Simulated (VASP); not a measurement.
Set up this calculation in VASP 6.6.1, as the native input.

* Task: single point
* Functional: PBE
* Potentials or basis: VASP PAW PBE potentials, release 64 (Eu, Nb_sv, Te)
* Cutoff: 520 eV
* k mesh: 3 × 3 × 4
* Occupations: gaussian, width 0.1 eV
* Spin: collinear spin, ferromagnetic start
* Starting moments: [7.0, 0.0, 0.0, 0.0, 0.0, 0.0] μB
* Dipole correction: no
* Further INCAR settings: ALGO = Normal; EDIFF = 1e-07; NBANDS = 40

The structure of EuNbTe4 lies in POSCAR:

```
EuNbTe4
1.0
    6.4964270500      0.0000000000      0.0000000000
   -3.2482135300      5.6260708600      0.0000000000
    0.0000000000      0.0000000000      5.1266547600
Eu Nb Te
1 1 4
Direct
    0.6666666700      0.3333333300      0.0000000000
    0.0000000000      0.0000000000      0.0000000000
    0.3333333300      0.6666666700      0.0000000000
    0.6647169400      0.8323584700      0.5000000000
    0.1676415300      0.8323584700      0.5000000000
    0.1676415300      0.3352830600      0.5000000000
```

The cell was generated, and may not be a known phase.

One way to write it, as run:

INCAR

```
SYSTEM = EuNbTe4
ALGO = Normal ; EDIFF = 1E-7
ENCUT = 520 ; GGA = PE
ISIF = 2 ; ISMEAR = 0
ISPIN = 2 ; LASPH = .True.
LCHARG = .False. ; LMAXMIX = 6
LORBIT = 11 ; LREAL = .False.
LWAVE = .False. ; MAGMOM = 7 0 0 0 0 0
NBANDS = 40 ; NELM = 150
PREC = Accurate ; SIGMA = 0.1
```

KPOINTS

```
k-points
0
Gamma
  3 3 4
  0 0 0
```

Potentials or basis: VASP PAW PBE potentials, release 64 (Eu, Nb_sv, Te).

Run with:

```bash
$ cat potpaw_PBE.64/Eu/POTCAR potpaw_PBE.64/Nb_sv/POTCAR potpaw_PBE.64/Te/POTCAR > POTCAR
$ mpirun -np 1 vasp_std > vasp.out
```

Results of the run:

```
Pressure                                              : -1.1 GPa
Largest force                                         : 1.652 eV/Å
Net moment                                            : 9.25 μB per cell
Site moments                                          : Eu +6.71; Nb +1.39; Te +0.03, -0.04 (each value once) μB
Valence electrons inside the program's atomic spheres : Eu 14.70; Nb 10.50; Te 3.33, 3.31 (each value once)
```

Caveat: the k points lie up to 0.37 Å⁻¹ apart; a cell with one magnetic atom can't hold antiferromagnetic order, which such compounds often take; forces of over 1 eV/Å act on the atoms, so gaps and moduli don't describe the material at rest.

Run time: 6.3 min on 1 thread of Intel(R) Xeon(R) Platinum 8488C (Sapphire Rapids) (shared host), peak memory 0.44 GiB.
